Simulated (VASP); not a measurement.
# LiCdSbS4: relaxation of the atoms with PBE

LiCdSbS4:

```xyz
14
Lattice="-10.2021 0.0000 0.0000 0.0000 -5.0380 3.1602 0.0000 5.0380 3.1602" Properties=species:S:1:pos:R:3 pbc="T T T"
Li    0.0000    0.0000    0.0000
Li   -5.1010    0.0000    0.0000
Cd   -2.5505   -1.7043    2.7997
Cd   -7.6516    1.7043    2.7997
Sb   -2.5505    2.1946    3.0837
Sb   -7.6516   -2.1946    3.0837
S    -5.9519   -2.2631    4.3528
S    -4.2502    2.2631    4.3528
S    -9.3512   -2.2631    4.3528
S    -0.8509    2.2631    4.3528
S    -2.5505   -1.0358    5.1315
S    -7.6516    1.0358    5.1315
S    -2.5505    0.6670    1.6559
S    -7.6516   -0.6670    1.6559
```

- Program: VASP 6.6.1
- Task: relaxation of the atoms
- Functional: PBE
- Potentials or basis: VASP PAW PBE potentials, release 64 (Li_sv, Cd, Sb, S)
- Cutoff: 520 eV
- k mesh: 3 × 5 × 5
- Occupations: fermi-dirac, width 0.1 eV
- Spin: no spin polarisation
- Dipole correction: no
- Further INCAR settings: ALGO = Normal; EDIFF = 1e-07; IBRION = 2; EDIFFG = -0.01; NSW = 80

The energy gained by relaxing is 396.2 meV/atom and the ionic steps are 65. The largest force after relaxing is 0.006 eV/Å. The band gap on the k mesh is 1.82 eV (least direct gap 1.84 eV).

Forces in eV/Å, atoms in the order of the input:
```
Li   0.000  0.000  0.004
Li   0.000  0.000  0.004
Cd   0.000  0.002 -0.003
Cd   0.000 -0.002 -0.003
Sb   0.000  0.001  0.002
Sb   0.000 -0.001  0.002
S   -0.001 -0.002 -0.001
S    0.001  0.002 -0.001
S    0.001 -0.002 -0.001
S   -0.001  0.002 -0.001
S    0.000 -0.001  0.003
S    0.000  0.001  0.003
S    0.000 -0.004 -0.005
S    0.000  0.004 -0.005
```

Step by step:
| step | energy change (eV) | largest force (eV/Å) | pressure (GPa) |
| --- | --- | --- | --- |
| 1 | 0.0000 | 6.8873 | 19.22 |
| 3 | -5.1375 | 0.8594 | 3.66 |
| 5 | -5.2605 | 0.5297 | 2.94 |
| 7 | -5.3358 | 0.3434 | 2.53 |
| 9 | -5.3718 | 0.1388 | 2.30 |
| 11 | -5.3770 | 0.1350 | 2.35 |
| 13 | -5.3818 | 0.1834 | 2.42 |
| 15 | -5.4073 | 0.1470 | 2.54 |
| 17 | -5.4031 | 0.4405 | 3.14 |
| 19 | -5.4398 | 0.2631 | 2.75 |
| 21 | -5.4629 | 0.2540 | 2.42 |
| 23 | -5.4789 | 0.2208 | 2.55 |
| 25 | -5.4983 | 0.3133 | 2.80 |
| 27 | -5.5137 | 0.2344 | 2.96 |
| 29 | -5.5253 | 0.2323 | 3.03 |
| 31 | -5.5377 | 0.0989 | 2.98 |
| 33 | -5.5421 | 0.0840 | 2.98 |
| 35 | -5.5437 | 0.0454 | 2.99 |
| 37 | -5.5448 | 0.0329 | 3.03 |
| 39 | -5.5452 | 0.0359 | 3.07 |
| 41 | -5.5455 | 0.0374 | 3.08 |
| 43 | -5.5458 | 0.0212 | 3.08 |
| 45 | -5.5459 | 0.0228 | 3.08 |
| 47 | -5.5462 | 0.0246 | 3.11 |
| 49 | -5.5463 | 0.0331 | 3.13 |
| 51 | -5.5464 | 0.0204 | 3.12 |
| 53 | -5.5465 | 0.0152 | 3.10 |
| 55 | -5.5466 | 0.0220 | 3.09 |
| 57 | -5.5468 | 0.0286 | 3.09 |
| 59 | -5.5469 | 0.0145 | 3.09 |
| 61 | -5.5469 | 0.0145 | 3.09 |
| 63 | -5.5470 | 0.0144 | 3.09 |
| 65 | -5.5470 | 0.0063 | 3.09 |

Final structure:
```cif
data_structure
_symmetry_space_group_name_H-M 'P 1'
_symmetry_Int_Tables_number 1
_cell_length_a 10.2021
_cell_length_b 5.9471
_cell_length_c 5.9471
_cell_angle_alpha 115.803
_cell_angle_beta 90.000
_cell_angle_gamma 90.000
_cell_volume 324.86
loop_
_atom_site_label
_atom_site_type_symbol
_atom_site_fract_x
_atom_site_fract_y
_atom_site_fract_z
_atom_site_occupancy
Li1 Li 0.00000 0.90259 0.90259 1
Li2 Li 0.50000 0.90259 0.90259 1
Cd1 Cd 0.25000 0.63560 0.28613 1
Cd2 Cd 0.75000 0.28613 0.63560 1
Sb1 Sb 0.25000 0.29966 0.70008 1
Sb2 Sb 0.75000 0.70008 0.29966 1
S1 S 0.56755 0.94707 0.51836 1
S2 S 0.43245 0.51836 0.94707 1
S3 S 0.93245 0.94707 0.51836 1
S4 S 0.06755 0.51836 0.94707 1
S5 S 0.25000 0.91464 0.73846 1
S6 S 0.75000 0.73846 0.91464 1
S7 S 0.25000 0.18084 0.27286 1
S8 S 0.75000 0.27286 0.18084 1
```

Levels at points of the mesh, in eV from the valence-band top:
```csv
k point,band 40,band 41,band 42,band 43,band 44,band 45,band 46,band 47,band 48,band 49
"(0.00, 0.00, 0.00)",-0.44,-0.40,-0.36,-0.36,-0.36,1.82,2.16,3.54,3.74,3.85
```

Run time: 83 min on 4 MPI ranks on Intel(R) Xeon(R) Platinum 8259CL CPU @ 2.50GHz (Skylake/Cascade Lake), on a shared host, peak memory 0.66 GiB a rank.

Caveat: the cutoff is under 1.25 times the usual one of these potentials, so pressure, stress and relaxed cells hold a basis-set (Pulay) error; spin-orbit coupling is left out, which moves the levels of the heavy elements. A k mesh can miss the band edges.
